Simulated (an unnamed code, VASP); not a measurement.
This is a calculation of Te for the unnamed code.

input.yaml

```yaml
crystal:
  lattice:
    - [4.5054489476, 0.0, 0.0]
    - [-2.2527244738, 3.9018332442, 0.0]
    - [0.0, 0.0, 5.9927568208]
  atoms:
    - { symbol: Te, position: [0.731, 0.731, 0.5] }
    - { symbol: Te, position: [0.0, 0.269, 0.8333333333] }
    - { symbol: Te, position: [0.269, 0.0, 0.1666666667] }
kpoints:
  mp_grid: { grid: [7, 7, 5] }
scf:
  occupations: { method: fermi_dirac, width: 0.05 }
hamiltonian:
  xc: pbe
  pseudopotentials: { kind: all_electron, lapw: { basis_error: 0.001 } }
output:
  forces: true
  stress: true
  eigenvalues: true
```

Potentials or basis: all-electron LAPW, scalar-relativistic.

The run is started by

```sh
$ dft run input.yaml --threads 2 --pin off --max-ram 5120MiB --backend cpu --events-out ev --progress --plain --runs-dir out
```

Q: Translate it to VASP 6.6.1. Potentials there: VASP PAW PBE potentials, release 64 (Te).

A: As run (the cutoff follows the program's own potentials):

Contents of INCAR:

```
PREC = Accurate ; ENCUT = 520
EDIFF = 1E-6 ; ISMEAR = -1
SIGMA = 0.05 ; LREAL = F
LASPH = T ; NELM = 100
ALGO = Normal ; ISIF = 2
LWAVE = F ; LCHARG = F
GGA = PE ; NBANDS = 16
```

File KPOINTS:

```
regular mesh
0
Gamma
  7 7 5
```

The input POSCAR:

```
Te
1.0
    4.5054489476      0.0000000000      0.0000000000
   -2.2527244738      3.9018332442      0.0000000000
    0.0000000000      0.0000000000      5.9927568208
Te
3
Direct
    0.7310000000      0.7310000000      0.5000000000
    0.0000000000      0.2690000000      0.8333333333
    0.2690000000      0.0000000000      0.1666666667
```

Potentials or basis: VASP PAW PBE potentials, release 64 (Te).

Run with:

```sh
$ cat potpaw_PBE.64/Te/POTCAR > POTCAR
$ mpirun -np 1 vasp_std > vasp.out
```

Both were run:

|  | VASP | unnamed code | unnamed code less VASP |
| --- | --- | --- | --- |
| gap on the k mesh at the Fermi level (eV) | 0.64 | 0.64 | +0.008 |
| least direct gap on the mesh (eV) | 0.76 | 0.78 | +0.014 |
| pressure (GPa) | -0.2 | -0.2 | +0.01 |
| traceless stress, the component that is largest in VASP (GPa) | -0.20 | -0.21 | -0.014 |
| rms of the force components (eV/Å) | 0.011 | 0.018 | +0.0069 |

Atom by atom the forces differ by 0.007 eV/Å (rms over components). The unnamed code ran all-electron here, and VASP with PAW potentials.

Spin-orbit coupling is off throughout.

Cost of the runs:

- unnamed code: 29 s of wall time on 2 threads of an Intel Xeon Platinum 8488C (Sapphire Rapids), started by `dft run input.yaml --threads 2 --pin off --max-ram 5120MiB --backend cpu --events-out ev --progress --plain --runs-dir out`.

Each run was timed once on a host shared with other jobs, which can slow it. A run may also have computed things that aren't shown. The unnamed code was a development build.
